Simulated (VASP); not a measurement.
Wanted: the native input for a VASP 6.6.1 run.

```yaml
Task: relaxation of the atoms
Functional: LDA
Potentials_or_basis: VASP PAW LDA potentials, release 64 (O)
Cutoff: 520 eV
k_mesh: 1 × 1 × 1
Occupations: methfessel-paxton, width 0.05 eV
Spin: collinear spin, ferromagnetic start
Starting_moments: "[1.0, 1.0] μB"
Dipole_correction: no
Further_INCAR_settings: ALGO = Normal; EDIFF = 1e-06; IBRION = 2; EDIFFG = -0.03; NSW = 80
```

The structure of O2 lies in POSCAR:

```
O
1.0
    9.0000000000      0.0000000000      0.0000000000
    0.0000000000      9.5000000000      0.0000000000
    0.0000000000      0.0000000000     10.0000000000
O
2
Direct
    0.5000000000      0.5000000000      0.4385000000
    0.5000000000      0.5000000000      0.5615000000
```

These files were run (other wordings do the same):

INCAR

```
  PREC = Accurate
  ENCUT = 520
  EDIFF = 1E-6
  ISMEAR = 1
  SIGMA = 0.05
  LREAL = F
  LASPH = T
  NELM = 150
  ALGO = Normal
  ISIF = 2
  LWAVE = F
  LCHARG = F
  ISPIN = 2
  MAGMOM = 1 1
  LORBIT = 11
  IBRION = 2
  NSW = 80
  EDIFFG = -0.03
```

KPOINTS

```
Automatic mesh
0
Gamma
  1 1 1
```

Potentials or basis: VASP PAW LDA potentials, release 64 (O).

The run is started by

```bash
$ cat potpaw_LDA.64/O/POTCAR > POTCAR
$ mpirun -np 1 vasp_gam > vasp.out
```

It gave:

- Energy gained by relaxing: 1.5 meV/atom
- Ionic steps: 3
- Largest force after relaxing: 0.009 eV/Å
- Gap between the frontier levels: 1.97 eV
- Net moment: 2.00 μB per cell
- Site moments: O +0.81 μB
- Valence electrons inside the program's atomic spheres: O 4.89

Caveat: the standard files for N, O and F lose accuracy on very short bonds.

Wall time 63 s on 1 thread of Intel(R) Xeon(R) 6975P-C (Granite Rapids) (shared host), peak memory 0.64 GiB.
